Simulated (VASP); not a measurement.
# GaSb in VASP: single point with PBE+D3(BJ)

Aim: the single point of GaSb with PBE+D3(BJ).

Program: VASP 6.6.1. These are calculated values, not measurements. Logs are shortened: lines on timing, memory, paths and dates and some standing lists are left out, and cuts for length are marked.

## (1) The cell of the first run

The cell holds a slab with vacuum, 4 atoms: a = 4.349 Å, b = 4.349 Å, c = 18.910 Å, α = 90.00°, β = 90.00°, γ = 120.00°.

## (2) Single point, PBE+D3(BJ) (layers slid over each other)

INCAR reads:

```
SYSTEM = GaSb
ALGO = Normal
DIPOL = 0.5 0.5 0.381
EDIFF = 1E-6
ENCUT = 400
GGA = PE
GGA_COMPAT = .FALSE.
IDIPOL = 3
ISIF = 2
ISMEAR = 0
IVDW = 12
LASPH = .TRUE.
LCHARG = .FALSE.
LDIPOL = .TRUE.
LREAL = .FALSE.
LWAVE = .FALSE.
NBANDS = 26
NELM = 120
NELMDL = -8
PREC = Accurate
SIGMA = 0.05
```

KPOINTS reads:

```
k-points
0
G
  6 6 1
  0 0 0
```

POSCAR reads:

```
GaSb
1.0
    4.3491655765      0.0000000000      0.0000000000
   -2.1745827882      3.7664878745      0.0000000000
    0.0000000000      0.0000000000     18.9102903910
Ga Sb
2 2
Direct
    0.3333333333      0.6666666667      0.2752546411
    0.2222222222      1.1111111111      0.5240686518
    0.6666666667      0.3333333333      0.2379656741
    0.5555555556      0.7777777778      0.4867796848
```

Potentials or basis: VASP PAW PBE potentials, release 64 (Ga_d, Sb).

Run with:

```
$ cat potpaw_PBE.64/Ga_d/POTCAR potpaw_PBE.64/Sb/POTCAR > POTCAR
$ mpirun -np 1 vasp_std > vasp.out
```

OUTCAR:

```text
SYSTEM = GaSb
   EDIFF = 1E-6
   ENCUT = 400
   GGA = PE
   ISIF = 2
   ISMEAR = 0
   IVDW = 12
   LASPH = .TRUE.
   LREAL = .FALSE.
   NELM = 120
   NELMDL = -8
   PREC = Accurate
 IVDW          = 12

 ion  position               nearest neighbor table
   1  0.333  0.667  0.275-   3 2.61   3 2.61   3 2.61
   2  0.222  0.111  0.524-   4 2.61   4 2.61   4 2.61
   3  0.667  0.333  0.238-   1 2.61   1 2.61   1 2.61
   4  0.556  0.778  0.487-   2 2.61   2 2.61   2 2.61

  LATTYP: Found a hexagonal cell.
 ALAT       =     4.3491655765
 C/A-ratio  =     4.3480272384

  Lattice vectors:

 A1 = (   4.3491655765,   0.0000000000,   0.0000000000)
 A2 = (  -2.1745827882,   3.7664878745,   0.0000000000)
 A3 = (   0.0000000000,   0.0000000000,  18.9102903910)

Analysis of symmetry for initial positions (statically):
=====================================================================
 Subroutine PRICEL returns:
 Original cell was already a primitive cell.

 Routine SETGRP: Setting up the symmetry group for a
 hexagonal supercell.

 Subroutine GETGRP returns: Found  2 space group operations
 (whereof  2 operations were pure point group operations)
 out of a pool of 24 trial point group operations.

The static configuration has the point symmetry C_1h.

Analysis of symmetry for dynamics (positions and initial velocities):
=====================================================================
 Subroutine PRICEL returns:
 Original cell was already a primitive cell.

 Routine SETGRP: Setting up the symmetry group for a
 hexagonal supercell.

 Subroutine GETGRP returns: Found  2 space group operations
 (whereof  2 operations were pure point group operations)
 out of a pool of 24 trial point group operations.

The dynamic configuration has the point symmetry C_1h.

 Subroutine INISYM returns: Found  2 space group operations
 (whereof  2 operations are pure point group operations),
 and found     1 'primitive' translations

----------------------------------------------------------------------------------------

                                     Primitive cell

  volume of cell :     309.7710

  direct lattice vectors                    reciprocal lattice vectors
     4.349165576  0.000000000  0.000000000     0.229929163  0.132749664  0.000000000
    -2.174582788  3.766487875  0.000000000     0.000000000  0.265499328  0.000000000
     0.000000000  0.000000000 18.910290391     0.000000000  0.000000000  0.052881261

  length of vectors
     4.349165576  4.349165576 18.910290391     0.265499328  0.265499328  0.052881261

  position of ions in fractional coordinates (direct lattice)
     0.333333333  0.666666667  0.275254641
     0.222222222  0.111111111  0.524068652
     0.666666667  0.333333333  0.237965674
     0.555555556  0.777777778  0.486779685

  ion indices of the primitive-cell ions
   primitive index   ion index
                 1           1
                 2           2
                 3           3
                 4           4

----------------------------------------------------------------------------------------

 KPOINTS: k-points

Automatic generation of k-mesh.
 Grid dimensions read from file:
 generate k-points for:    6    6    1

 Generating k-lattice:

  Cartesian coordinates                     Fractional coordinates (reciprocal lattice)
     0.038321527  0.022124944  0.000000000     0.166666667  0.000000000  0.000000000
     0.000000000  0.044249888  0.000000000     0.000000000  0.166666667  0.000000000
     0.000000000  0.000000000  0.052881261     0.000000000  0.000000000  1.000000000

  Length of vectors
     0.044249888  0.044249888  0.052881261

  Shift w.r.t. Gamma in fractional coordinates (k-lattice)
     0.000000000  0.000000000  0.000000000

 Subroutine IBZKPT returns following result:
 ===========================================

 Found     13 irreducible k-points:

 Following reciprocal coordinates:
            Coordinates               Weight
  0.000000  0.000000  0.000000      1.000000
  0.166667 -0.000000  0.000000      2.000000
  0.000000  0.166667  0.000000      4.000000
  0.333333  0.000000  0.000000      2.000000
  0.000000  0.333333  0.000000      4.000000
  0.500000 -0.000000  0.000000      1.000000
  0.000000  0.500000  0.000000      2.000000
  0.166667  0.166667  0.000000      4.000000
 -0.166667  0.333333  0.000000      2.000000
  0.333333  0.166667  0.000000      4.000000
 -0.166667  0.500000  0.000000      4.000000
  0.500000  0.333333  0.000000      4.000000
  0.333333  0.333333  0.000000      2.000000
   k-points           NKPTS =     13   k-points in BZ     NKDIM =     13   number of bands    NBANDS=     26
   number of dos      NEDOS =    301   number of ions     NIONS =      4
   total plane-waves  NPLWV =  98784
   dimension x,y,z NGX =    28 NGY =   28 NGZ =  126
   dimension x,y,z NGXF=    56 NGYF=   56 NGZF=  252
   ions per type =               2   2
   NGX,Y,Z   is equivalent  to a cutoff of  10.70, 10.70, 11.08 a.u.
   NGXF,Y,Z  is equivalent  to a cutoff of  21.41, 21.41, 22.15 a.u.
 SYSTEM =  GaSb
   PREC   = accura    normal or accurate (medium, high low for compatibility)
   ISTART =      0    job   : 0-new  1-cont  2-samecut
   ICHARG =      2    charge: 1-file 2-atom 10-const
   ISPIN  =      1    spin polarized calculation?
   LNONCOLLINEAR =      F non collinear calculations
   LSORBIT =      F    spin-orbit coupling
   LASPH  =      T    aspherical Exc in radial PAW
   ENCUT  =  400.0 eV  29.40 Ry    5.42 a.u.   7.09  7.09 30.84*2*pi/ulx,y,z
   NELM   =    120;   NELMIN=  2; NELMDL= -8     # of ELM steps
   EDIFF  = 0.1E-05   stopping-criterion for ELM
   LREAL  =      F    real-space projection
[... 7 lines left out ...]
   TEBEG  =    0.0;   TEEND  =   0.0 temperature during run
   PSTRESS=    0.0 pullay stress
   NELECT =      36.0000    total number of electrons
   NUPDOWN=      -1.0000    fix difference up-down
   EMIN   =  10.00;   EMAX   =-10.00  energy-range for DOS
   EFERMI =   0.00;   METHOD = LEGACY
   ISMEAR =     0;   SIGMA  =   0.05  broadening in eV -4-tet -1-fermi 0-gaus
   EFERMI_NEDOS =   21; number of points for ismear=-14 and -15
   IALGO  =     38    algorithm
   IMIX   =      4    mixing-type and parameters
     AMIX     =   0.40;   BMIX     =  1.00
     AMIX_MAG =   1.60;   BMIX_MAG =  1.00
  volume/ion in A,a.u.               =      77.44       522.61
  Fermi-wavevector in a.u.,A,eV,Ry     =   0.798906  1.509713  8.683919  0.638250
  Thomas-Fermi vector in A             =   1.905907
   LORBIT       =      0    0 simple, 1 ext, 2 COOP (PROOUT), +10 PAW based schemes
   GGA     = PE    functional components
   LHFCALC =     F    Hartree Fock is set to
   AEXX    =    0.0000 exact exchange contribution
   IVDW    =    12    specifies the selected vdW correction
   LEPSILON=     F    determine dielectric tensor
   LRPA    =     F    only Hartree local field effects (RPA)
 non-spin polarized calculation
 Gauss-broadening in eV      SIGMA  =   0.05
  energy-cutoff  :      400.00
  volume of cell :      309.77
 maximum number of plane-waves:      5661
   NGX = 15   NGY = 15   NGZ = 61

 number of electron      35.9999984 magnetization

 dipolmoment           0.000000      0.000000     -0.103754 electrons x Angstroem

 Free energy of the ion-electron system (eV)
  ---------------------------------------------------
  ext. energy  EPLUGINS =         0.00000000
  ---------------------------------------------------
  free energy    TOTEN  =       -13.22695701 eV

  energy without entropy =      -13.22695664  energy(sigma->0) =      -13.22695682

 E-fermi :  -1.0437     XC(G=0):  -4.2631

 val. band max:       -1.1925782194   @ k =   0.0000   0.0000   0.0000
 cond. band min:      -0.8990143762   @ k =   0.0000   0.0000   0.0000
 fundamental gap:      0.2935638432
 Fermi energy:        -1.0437309257

 k-point     1 :       0.0000    0.0000    0.0000
  band No.  band energies     occupation
      1     -16.4111      2.00000
      2     -16.3567      2.00000
      3     -16.3565      2.00000
      4     -16.2937      2.00000
      5     -16.2928      2.00000
      6     -15.7709      2.00000
[... 18 lines left out ...]
     25       2.9937      0.00000
     26       3.0126      0.00000

 k-point     2 :       0.1667   -0.0000    0.0000
  band No.  band energies     occupation
      1     -16.4066      2.00000
      2     -16.3607      2.00000
      3     -16.3566      2.00000
      4     -16.2962      2.00000
      5     -16.2886      2.00000
      6     -15.7665      2.00000
[... 18 lines left out ...]
     25       3.2570      0.00000
     26       3.3426      0.00000

 k-point     3 :       0.0000    0.1667    0.0000
  band No.  band energies     occupation
      1     -16.4067      2.00000
      2     -16.3605      2.00000
      3     -16.3568      2.00000
      4     -16.2954      2.00000
      5     -16.2892      2.00000
      6     -15.7665      2.00000
[... 18 lines left out ...]
     25       3.2547      0.00000
     26       3.3488      0.00000

 k-point     4 :       0.3333    0.0000    0.0000
  band No.  band energies     occupation
      1     -16.3972      2.00000
      2     -16.3691      2.00000
      3     -16.3569      2.00000
      4     -16.3014      2.00000
      5     -16.2800      2.00000
      6     -15.7576      2.00000
[... 18 lines left out ...]
     25       4.5950      0.00000
     26       4.6581      0.00000
[... 177 lines left out ...]
      1     -16.3912      2.00000
      2     -16.3734      2.00000
      3     -16.3584      2.00000
      4     -16.3020      2.00000
      5     -16.2773      2.00000
      6     -15.7509      2.00000
[... 18 lines left out ...]
     25       4.2613      0.00000
     26       4.9828      0.00000

 k-point    12 :       0.5000    0.3333    0.0000
  band No.  band energies     occupation
      1     -16.3911      2.00000
      2     -16.3735      2.00000
      3     -16.3584      2.00000
      4     -16.3022      2.00000
      5     -16.2772      2.00000
      6     -15.7510      2.00000
[... 18 lines left out ...]
     25       4.2373      0.00000
     26       4.9810      0.00000

 k-point    13 :       0.3333    0.3333    0.0000
  band No.  band energies     occupation
      1     -16.3838      2.00000
      2     -16.3790      2.00000
      3     -16.3595      2.00000
      4     -16.3028      2.00000
      5     -16.2763      2.00000
      6     -15.7436      2.00000
[... 18 lines left out ...]
     25       4.7244      0.00000
     26       4.9322      0.00000

------------------------ aborting loop because EDIFF is reached ----------------------------------------

 vacuum level on the upper side and lower side of the slab       (xc-potential included)        -0.562         0.543

 Edisp (eV)   -0.74057

 E8    (eV) :    -0.3552

  FORCE on cell =-STRESS in cart. coord.  units (eV):
  Direction    XX          YY          ZZ          XY          YZ          ZX
  --------------------------------------------------------------------------------------
  -------------------------------------------------------------------------------------
  Total      -0.13070    -0.07700    -0.99673    -0.04651    -0.08022    -0.13894
  in kB      -0.67601    -0.39826    -5.15520    -0.24054    -0.41490    -0.71864
  external pressure =       -2.08 kB  Pullay stress =        0.00 kB

 VOLUME and BASIS-vectors are now :
 -----------------------------------------------------------------------------
  energy-cutoff  :      400.00
  volume of cell :      309.77
      direct lattice vectors                 reciprocal lattice vectors
     4.349165576  0.000000000  0.000000000     0.229929163  0.132749664  0.000000000
    -2.174582788  3.766487875  0.000000000     0.000000000  0.265499328  0.000000000
     0.000000000  0.000000000 18.910290391     0.000000000  0.000000000  0.052881261

 POSITION                                       TOTAL-FORCE (eV/Angst)
 -----------------------------------------------------------------------------------
     -0.00000      2.51099      5.20515         0.017713      0.010226      0.200317
      0.72486      0.41850      9.91029         0.016427      0.009484     -0.000746
      2.17458      1.25550      4.50000         0.017849      0.010305      0.014340
      0.72486      2.92949      9.20515        -0.051989     -0.030016     -0.213912
 -----------------------------------------------------------------------------------
    total drift:                               -0.001340     -0.000774      0.000288

  FREE ENERGIE OF THE ION-ELECTRON SYSTEM (eV)
  ---------------------------------------------------
  free  energy   TOTEN  =       -13.9675258483 eV

  energy  without entropy=      -13.9675254815  energy(sigma->0) =      -13.96752566

 vacuum level on the upper side and lower side of the slab         2.788         3.917
```

Run time: 2.5 min. Hardware: 1 thread of Intel Xeon (Emerald Rapids), shared host; peak memory 0.32 GiB.

Results:

```yaml
Free_energy: -13.9675 eV
Largest_force: 0.222 eV/Å
Band_gap_on_the_k_mesh: 0.29 eV
Dispersion_energy_per_atom: -0.185 eV
```

Forces on the atoms (eV/Å):
```
Ga   0.018  0.010  0.200
Ga   0.016  0.009 -0.001
Sb   0.018  0.010  0.014
Sb  -0.052 -0.030 -0.214
```

Caveat: the cell differs from its parent crystal (layers slid over each other); semilocal functionals underestimate gaps, and a narrow one can read as zero; spin-orbit coupling is left out, which moves the levels of the heavy elements.
